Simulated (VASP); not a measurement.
Zr3H, 4 atoms in the cell. The cell holds a slab with vacuum, 4 atoms: a = 3.096 Å, b = 3.096 Å, c = 21.832 Å, α = 90.00°, β = 90.00°, γ = 109.47°. 

| Quantity | Value |
| --- | --- |
| Program | VASP 6.6.1 |
| Task | single point |
| Functional | PBE |
| Potentials or basis | VASP PAW PBE potentials, release 64 (Zr_sv, H) |
| Cutoff | 400 eV |
| k mesh | 9 × 9 × 1 |
| Occupations | gaussian, width 0.1 eV |
| Spin | no spin polarisation |
| Dipole correction | yes |
| Further INCAR settings | ALGO = Normal; EDIFF = 1e-06; NBANDS = 26; NELMDL = -8 |

Potentials or basis: VASP PAW PBE potentials, release 64 (Zr_sv, H).

The run is started by

```sh
$ cat potpaw_PBE.64/Zr_sv/POTCAR potpaw_PBE.64/H/POTCAR > POTCAR
$ mpirun -np 1 vasp_std > vasp.out
```

Hardware: 1 thread of Intel Xeon 8481C, on a shared host.

Q: How long does it take, and how much memory?

A: It took 2.4 min on 1 thread of Intel Xeon 8481C (shared host), peak memory 0.26 GiB. Counts: scf iterations 26, k points 25.
